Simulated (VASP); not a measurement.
# Fe2O3 (R-3c) in VASP: relaxation of cell and atoms with PBE+U

Aim: the relaxation of cell and atoms of Fe2O3 with PBE+U.

All numbers are computed with VASP 6.6.1; they aren't measurements. Logs are shortened: lines on timing, memory, paths and dates and some standing lists are left out, and cuts for length are marked.

## (1) The cell of the first run

It takes space group R-3c (No. 167, trigonal). The conventional cell has a = 5.175 Å, b = 5.175 Å, c = 13.941 Å, α = 90.00°, β = 90.00°, γ = 120.00°. Within 2.7 Å of Fe (site symmetry 3) lie 6 O at 2.01 to 2.14 Å. O (site symmetry 2) has 4 Fe at 2.01 to 2.14 Å and 8 O at 2.71 to 2.95 Å within 3.0 Å.

## (2) Relaxation of cell and atoms, PBE+U, collinear spin, ferromagnetic start

INCAR

```
PREC = Accurate
ENCUT = 600
EDIFF = 1E-7
ISMEAR = 0
SIGMA = 0.02
LREAL = False
LASPH = True
NELM = 200
ALGO = Normal
ISIF = 3
LWAVE = False
LCHARG = False
ISPIN = 2
MAGMOM = 4.39 4.39 4.39 4.39 0.41 0.41 0.41 0.41 0.41 0.41
LORBIT = 11
LMAXMIX = 4
LDAU = True
LDAUTYPE = 2
LDAUL = 2 -1
LDAUU = 5.3 0
LDAUJ = 0 0
LDAUPRINT = 1
GGA = PE
IBRION = 2
NSW = 100
EDIFFG = -0.005
GGA_COMPAT = False
NELMIN = 4
KPAR = 4
```

KPOINTS

```
regular mesh
0
Gamma
  6 6 6
```

POSCAR

```
Fe2O3
1.0
    2.5876583380      1.4939852380      4.6469490357
   -2.5876583380      1.4939852380      4.6469490357
    0.0000000000     -2.9879704760      4.6469490357
Fe O
4 6
Direct
    0.3546995450      0.3546995450      0.3546995450
    0.1453004550      0.1453004550      0.1453004550
    0.6453004550      0.6453004550      0.6453004550
    0.8546995450      0.8546995450      0.8546995450
    0.5527022958      0.9472977042      0.2500000000
    0.2500000000      0.5527022958      0.9472977042
    0.9472977042      0.2500000000      0.5527022958
    0.4472977042      0.0527022958      0.7500000000
    0.7500000000      0.4472977042      0.0527022958
    0.0527022958      0.7500000000      0.4472977042
```

Potentials or basis: VASP PAW PBE potentials, release 64 (Fe, O).

Started as:

```console
$ cat potpaw_PBE.64/Fe/POTCAR potpaw_PBE.64/O/POTCAR > POTCAR
$ mpirun -np 4 vasp_std > vasp.out
```

OUTCAR:

```text
PREC = Accurate
   ENCUT = 600
   EDIFF = 1E-7
   ISMEAR = 0
   LREAL = False
   LASPH = True
   NELM = 200
   ISIF = 3
   ISPIN = 2
   LORBIT = 11
   GGA = PE
   IBRION = 2
   NSW = 100
   EDIFFG = -0.005
   NELMIN = 4

 ion  position               nearest neighbor table
   1  0.355  0.355  0.355-   9 2.01   8 2.01  10 2.01   7 2.14   6 2.14   5 2.14   2 2.92   3 3.05
                             3 3.05   3 3.05
   2  0.145  0.145  0.145-  10 2.01   8 2.01   9 2.01   7 2.14   6 2.14   5 2.14   1 2.92   4 3.05
                             4 3.05   4 3.05
   3  0.645  0.645  0.645-   6 2.01   5 2.01   7 2.01   9 2.14  10 2.14   8 2.14   4 2.92   1 3.05
                             1 3.05   1 3.05
   4  0.855  0.855  0.855-   7 2.01   5 2.01   6 2.01   9 2.14  10 2.14   8 2.14   3 2.92   2 3.05
                             2 3.05   2 3.05
   5  0.553  0.947  0.250-   3 2.01   4 2.01   1 2.14   2 2.14
   6  0.250  0.553  0.947-   3 2.01   4 2.01   1 2.14   2 2.14
   7  0.947  0.250  0.553-   4 2.01   3 2.01   1 2.14   2 2.14
   8  0.447  0.053  0.750-   1 2.01   2 2.01   3 2.14   4 2.14
   9  0.750  0.447  0.053-   1 2.01   2 2.01   3 2.14   4 2.14
  10  0.053  0.750  0.447-   2 2.01   1 2.01   3 2.14   4 2.14

  LATTYP: Found a trigonal (rhomboedric) cell.
 ALAT       =     5.5246812493
 COS(alpha) =     0.5612375927

  Lattice vectors:

 A1 = (   2.5876583380,   1.4939852380,   4.6469490357)
 A2 = (  -2.5876583380,   1.4939852380,   4.6469490357)
 A3 = (   0.0000000000,  -2.9879704760,   4.6469490357)

Analysis of symmetry for initial positions (statically):
=====================================================================
 Subroutine PRICEL returns:
 Original cell was already a primitive cell.

 Routine SETGRP: Setting up the symmetry group for a
 trigonal (rhombohedral) supercell.

 Subroutine GETGRP returns: Found 12 space group operations
 (whereof  6 operations were pure point group operations)
 out of a pool of 12 trial point group operations.

The static configuration has the point symmetry S_6 .
 The point group associated with its full space group is D_3d.

Analysis of symmetry for dynamics (positions and initial velocities):
=====================================================================
 Subroutine PRICEL returns:
 Original cell was already a primitive cell.

 Routine SETGRP: Setting up the symmetry group for a
 trigonal (rhombohedral) supercell.

 Subroutine GETGRP returns: Found 12 space group operations
 (whereof  6 operations were pure point group operations)
 out of a pool of 12 trial point group operations.

The dynamic configuration has the point symmetry S_6 .
 The point group associated with its full space group is D_3d.

Analysis of structural, dynamic, and magnetic symmetry:
=====================================================================
 Subroutine PRICEL returns:
 Original cell was already a primitive cell.

 Routine SETGRP: Setting up the symmetry group for a
 trigonal (rhombohedral) supercell.

 Subroutine GETGRP returns: Found 12 space group operations
 (whereof  6 operations were pure point group operations)
 out of a pool of 12 trial point group operations.

The overall configuration has the point symmetry S_6 .
 The point group associated with its full space group is D_3d.

 Subroutine INISYM returns: Found 12 space group operations
 (whereof  6 operations are pure point group operations),
 and found     1 'primitive' translations

----------------------------------------------------------------------------------------

                                     Primitive cell

  volume of cell :     107.7885

  direct lattice vectors                    reciprocal lattice vectors
     2.587658338  1.493985238  4.646949036     0.193224891  0.111558443  0.071731652
    -2.587658338  1.493985238  4.646949036    -0.193224891  0.111558443  0.071731652
     0.000000000 -2.987970476  4.646949036     0.000000000 -0.223116886  0.071731652

  length of vectors
     5.524681249  5.524681249  5.524681249     0.234364192  0.234364192  0.234364192

  position of ions in fractional coordinates (direct lattice)
     0.354699545  0.354699545  0.354699545
     0.145300455  0.145300455  0.145300455
     0.645300455  0.645300455  0.645300455
     0.854699545  0.854699545  0.854699545
     0.552702296  0.947297704  0.250000000
     0.250000000  0.552702296  0.947297704
     0.947297704  0.250000000  0.552702296
     0.447297704  0.052702296  0.750000000
     0.750000000  0.447297704  0.052702296
     0.052702296  0.750000000  0.447297704

  ion indices of the primitive-cell ions
   primitive index   ion index
                 1           1
                 2           2
                 3           3
                 4           4
                 5           5
                 6           6
                 7           7
                 8           8
                 9           9
                10          10

----------------------------------------------------------------------------------------

 KPOINTS: regular mesh

Automatic generation of k-mesh.
 Grid dimensions read from file:
 generate k-points for:    6    6    6

 Generating k-lattice:

  Cartesian coordinates                     Fractional coordinates (reciprocal lattice)
     0.032204148  0.018593074  0.011955275     0.166666667  0.000000000 -0.000000000
    -0.032204148  0.018593074  0.011955275     0.000000000  0.166666667 -0.000000000
     0.000000000 -0.037186148  0.011955275    -0.000000000 -0.000000000  0.166666667

  Length of vectors
     0.039060699  0.039060699  0.039060699

  Shift w.r.t. Gamma in fractional coordinates (k-lattice)
     0.000000000  0.000000000  0.000000000

 Subroutine IBZKPT returns following result:
 ===========================================

 Found     32 irreducible k-points:

 Following reciprocal coordinates:
            Coordinates               Weight
  0.000000  0.000000  0.000000      1.000000
  0.166667 -0.000000  0.000000      6.000000
  0.333333  0.000000  0.000000      6.000000
  0.500000  0.000000  0.000000      3.000000
  0.166667  0.166667  0.000000      6.000000
  0.333333  0.166667  0.000000     12.000000
[... 16 lines left out ...]
  0.500000  0.500000  0.166667      6.000000
 -0.333333  0.500000  0.166667     12.000000
 [... further k-points ...]
   k-points           NKPTS =     32   k-points in BZ     NKDIM =     32   number of bands    NBANDS=     50
   number of dos      NEDOS =    301   number of ions     NIONS =     10
   total plane-waves  NPLWV = 110592
   dimension x,y,z NGX =    48 NGY =   48 NGZ =   48
   dimension x,y,z NGXF=    96 NGYF=   96 NGZF=   96
   ions per type =               4   6
   NGX,Y,Z   is equivalent  to a cutoff of  14.44, 14.44, 14.44 a.u.
   NGXF,Y,Z  is equivalent  to a cutoff of  28.89, 28.89, 28.89 a.u.
 SYSTEM =  unknown system
   PREC   = accura    normal or accurate (medium, high low for compatibility)
   ISTART =      0    job   : 0-new  1-cont  2-samecut
   ICHARG =      2    charge: 1-file 2-atom 10-const
   ISPIN  =      2    spin polarized calculation?
   LNONCOLLINEAR =      F non collinear calculations
   LSORBIT =      F    spin-orbit coupling
   LASPH  =      T    aspherical Exc in radial PAW
   ENCUT  =  600.0 eV  44.10 Ry    6.64 a.u.  11.03 11.03 11.03*2*pi/ulx,y,z
   NELM   =    200;   NELMIN=  4; NELMDL= -5     # of ELM steps
   EDIFF  = 0.1E-06   stopping-criterion for ELM
   LREAL  =      F    real-space projection
   EDIFFG = -.5E-02   stopping-criterion for IOM
   NSW    =    100    number of steps for IOM
   IBRION =      2    ionic relax: 0-MD 1-quasi-New 2-CG
   NFREE  =      1    steps in history (QN), initial steepest desc. (CG)
   ISIF   =      3    stress and relaxation
   ISYM   =      2    0-nonsym 1-usesym 2-fastsym
   POTIM  = 0.5000    time-step for ionic-motion
   TEBEG  =    0.0;   TEEND  =   0.0 temperature during run
   PSTRESS=    0.0 pullay stress
   NELECT =      68.0000    total number of electrons
   NUPDOWN=      -1.0000    fix difference up-down
   EMIN   =  10.00;   EMAX   =-10.00  energy-range for DOS
   EFERMI =   0.00;   METHOD = LEGACY
   ISMEAR =     0;   SIGMA  =   0.02  broadening in eV -4-tet -1-fermi 0-gaus
   EFERMI_NEDOS =   21; number of points for ismear=-14 and -15
   IALGO  =     38    algorithm
   IMIX   =      4    mixing-type and parameters
     AMIX     =   0.40;   BMIX     =  1.00
     AMIX_MAG =   1.60;   BMIX_MAG =  1.00
  volume/ion in A,a.u.               =      10.78        72.74
  Fermi-wavevector in a.u.,A,eV,Ry     =   1.404064  2.653297 26.822479  1.971397
  Thomas-Fermi vector in A             =   2.526663
   LORBIT       =     11    0 simple, 1 ext, 2 COOP (PROOUT), +10 PAW based schemes
 LDA+U is selected, type is set to LDAUTYPE =  2
   angular momentum for each species LDAUL =     2   -1
   U (eV)           for each species LDAUU =   5.3  0.0
   J (eV)           for each species LDAUJ =   0.0  0.0
   GGA     = PE    functional components
   LHFCALC =     F    Hartree Fock is set to
   AEXX    =    0.0000 exact exchange contribution
   IVDW    =     0    specifies the selected vdW correction
   LEPSILON=     F    determine dielectric tensor
   LRPA    =     F    only Hartree local field effects (RPA)
 conjugate gradient relaxation of ions
 spin polarized calculation
 Gauss-broadening in eV      SIGMA  =   0.02
  energy-cutoff  :      600.00
  volume of cell :      107.79
 maximum number of plane-waves:      3627
 NGX is ok and might be reduce to    48

--------------------------------------- Ionic step        1  -------------------------------------------

 number of electron      67.9999999 magnetization      19.9999993

 Free energy of the ion-electron system (eV)
  ---------------------------------------------------
  ext. energy  EPLUGINS =         0.00000000
  ---------------------------------------------------
  free energy    TOTEN  =       -66.14790639 eV

  energy without entropy =      -66.14790639  energy(sigma->0) =      -66.14790639

 E-fermi :   3.0542     XC(G=0): -11.2307

 val. band max:        2.9262188970   @ k =   0.0000   0.0000   0.0000
 cond. band min:       4.6472923490   @ k =  -0.3333   0.3333   0.0000
 fundamental gap:      1.7210734519
 Fermi energy:         3.0542215006

 spin component 1

 k-point     1 :       0.0000    0.0000    0.0000
  band No.  band energies     occupation
      1     -15.4576      1.00000
      2     -14.1944      1.00000
      3     -14.1944      1.00000
      4     -14.0650      1.00000
      5     -14.0650      1.00000
      6     -14.0638      1.00000
[... 2345 lines left out ...]
     45      11.9798      0.00000
     46      12.2304      0.00000

 [... further k-points ...]

 [bands above 46 left out]

------------------------ aborting loop because EDIFF is reached ----------------------------------------

  FORCE on cell =-STRESS in cart. coord.  units (eV):
  Direction    XX          YY          ZZ          XY          YZ          ZX
  --------------------------------------------------------------------------------------
  -------------------------------------------------------------------------------------
  Total       -4.3134348     -4.3134348     -3.6914408      0.0000000      0.0000000      0.0000000
  in kB      -64.1152618    -64.1152618    -54.8698901      0.0000000      0.0000000      0.0000000
  external PRESSURE =     -61.0334712 kB  Pullay stress =       0.0000000 kB
[... 372 lines left out ...]
  o =  0.0569  v =  0.0000  0.0000  0.0000  0.0000  0.0000 -0.7854 -0.5943 -0.0000  0.0001 -0.1730      0.0000  0.0000  0.0000  0.0000  0.0000  0.0000  0.0000  0.0000  0.0000  0.0000
  o =  0.0569  v =  0.0000  0.0000  0.0000  0.0000  0.0000 -0.1730 -0.0001  0.0000 -0.5943  0.7854      0.0000  0.0000  0.0000  0.0000  0.0000  0.0000  0.0000  0.0000  0.0000  0.0000
  o =  0.0691  v =  0.0000  0.0000  0.0000  0.0000  0.0000 -0.0000 -0.0000  1.0000  0.0000 -0.0000      0.0000  0.0000  0.0000  0.0000  0.0000  0.0000  0.0000  0.0000  0.0000  0.0000
  o =  0.2678  v =  0.0000  0.0000  0.0000  0.0000  0.0000 -0.5804  0.8042  0.0000 -0.0000 -0.1278      0.0000  0.0000  0.0000  0.0000  0.0000  0.0000  0.0000  0.0000  0.0000  0.0000
  o =  0.2678  v =  0.0000  0.0000  0.0000  0.0000  0.0000  0.1278 -0.0000  0.0000 -0.8042 -0.5804      0.0000  0.0000  0.0000  0.0000  0.0000  0.0000  0.0000  0.0000  0.0000  0.0000
  o =  0.9852  v =  0.7753  0.6205  0.0000  0.0000  0.1180  0.0000  0.0000  0.0000  0.0000  0.0000      0.0000  0.0000  0.0000  0.0000  0.0000  0.0000  0.0000  0.0000  0.0000  0.0000
  o =  0.9852  v = -0.1180  0.0000  0.0000 -0.6205  0.7753  0.0000  0.0000  0.0000  0.0000  0.0000      0.0000  0.0000  0.0000  0.0000  0.0000  0.0000  0.0000  0.0000  0.0000  0.0000
  o =  0.9874  v = -0.0000  0.0000 -1.0000 -0.0000  0.0000  0.0000  0.0000  0.0000  0.0000  0.0000      0.0000  0.0000  0.0000  0.0000  0.0000  0.0000  0.0000  0.0000  0.0000  0.0000
  o =  1.0611  v = -0.6134  0.7842  0.0000 -0.0000 -0.0933  0.0000  0.0000  0.0000  0.0000  0.0000      0.0000  0.0000  0.0000  0.0000  0.0000  0.0000  0.0000  0.0000  0.0000  0.0000
  o =  1.0611  v =  0.0933 -0.0000  0.0000 -0.7842 -0.6134  0.0000  0.0000  0.0000  0.0000  0.0000      0.0000  0.0000  0.0000  0.0000  0.0000  0.0000  0.0000  0.0000  0.0000  0.0000

--------------------------------------- Ionic step        7  -------------------------------------------

 number of electron      68.0000003 magnetization      20.0000002

 Free energy of the ion-electron system (eV)
  ---------------------------------------------------
  ext. energy  EPLUGINS =         0.00000000
  ---------------------------------------------------
  free energy    TOTEN  =       -66.22842516 eV

  energy without entropy =      -66.22842516  energy(sigma->0) =      -66.22842516

 E-fermi :   3.4516     XC(G=0): -11.4043

 val. band max:        3.2939496579   @ k =   0.0000   0.0000   0.0000
 cond. band min:       4.9572138662   @ k =  -0.3333   0.3333   0.0000
 fundamental gap:      1.6632642083
 Fermi energy:         3.4516375994

 spin component 1

 k-point     1 :       0.0000    0.0000    0.0000
  band No.  band energies     occupation
      1     -15.3830      1.00000
      2     -14.0642      1.00000
      3     -14.0642      1.00000
      4     -13.8988      1.00000
      5     -13.8961      1.00000
      6     -13.8961      1.00000
[... 2295 lines left out ...]
     44       7.5682      0.00000
     45      11.8213      0.00000
     46      12.9307
```

It took 33 min on 4 MPI ranks of Oxide Virtual Turin-like, shared host; peak memory 0.61 GiB.

What came out:

- Free energy: -66.2284 eV
- Relaxed volume: 10.42 Å³/atom
- Relaxed cell: a = 5.474 Å, b = 5.474 Å, c = 5.474 Å, α = 55.61°, β = 55.61°, γ = 55.61°
- Space group after relaxing (to 0.1 Å): R-3c (No. 167)
- Energy gained by relaxing: 8.1 meV/atom
- Ionic steps: 7
- Pressure after relaxing: 0.0 GPa
- Largest force after relaxing: 0.004 eV/Å
- Band gap on the k mesh: 1.66 eV (least direct gap 1.81 eV)
- Net moment: 20.00 μB per cell
- Site moments: Fe +4.42; O +0.34 μB
- Valence electrons inside the program's atomic spheres: Fe 6.67; O 5.04

Forces in eV/Å, atoms in the order of the input:
```
Fe   0.000  0.000  0.000
Fe   0.000  0.000  0.000
Fe   0.000  0.000  0.000
Fe   0.000  0.000  0.000
O   -0.004  0.000  0.000
O    0.002 -0.003  0.000
O    0.002  0.003  0.000
O    0.004  0.000  0.000
O   -0.002  0.003  0.000
O   -0.002 -0.003  0.000
```

Step by step:
```tsv
step	energy change (eV)	largest force (eV/Å)	pressure (GPa)	volume (Å³)
1	0.0000	0.1814	-6.10	107.79
2	-0.0349	0.0894	5.25	101.51
3	-0.0754	0.1310	0.14	104.09
4	-0.0785	0.0734	0.08	104.12
5	-0.0800	0.0063	0.02	104.16
6	-0.0805	0.0020	-0.01	104.19
7	-0.0805	0.0038	-0.02	104.21
```

Final structure:
```yaml
crystal:
  lattice:
    - [2.55382, 1.47445, 4.61232]
    - [-2.55382, 1.47445, 4.61232]
    - [0.00000, -2.94890, 4.61232]
  atoms:
    - { symbol: Fe, position: [0.35325, 0.35325, 0.35325] }
    - { symbol: Fe, position: [0.14675, 0.14675, 0.14675] }
    - { symbol: Fe, position: [0.64675, 0.64675, 0.64675] }
    - { symbol: Fe, position: [0.85325, 0.85325, 0.85325] }
    - { symbol: O, position: [0.55425, 0.94575, 0.25000] }
    - { symbol: O, position: [0.25000, 0.55425, 0.94575] }
    - { symbol: O, position: [0.94575, 0.25000, 0.55425] }
    - { symbol: O, position: [0.44575, 0.05425, 0.75000] }
    - { symbol: O, position: [0.75000, 0.44575, 0.05425] }
    - { symbol: O, position: [0.05425, 0.75000, 0.44575] }
```

Eigenvalues of the final occupation matrices:
```tsv
site	spin	trace	eigenvalues
site 1 d	1	5.08	0.99 0.99 0.99 1.06 1.06
site 1 d	2	0.72	0.06 0.06 0.07 0.27 0.27
site 2 d	1	5.08	0.99 0.99 0.99 1.06 1.06
site 2 d	2	0.72	0.06 0.06 0.07 0.27 0.27
site 3 d	1	5.08	0.99 0.99 0.99 1.06 1.06
site 3 d	2	0.72	0.06 0.06 0.07 0.27 0.27
site 4 d	1	5.08	0.99 0.99 0.99 1.06 1.06
site 4 d	2	0.72	0.06 0.06 0.07 0.27 0.27
```

Caveat: the run started ferromagnetic, and an antiferromagnetic order may lie lower in energy. A k mesh can miss the band edges.
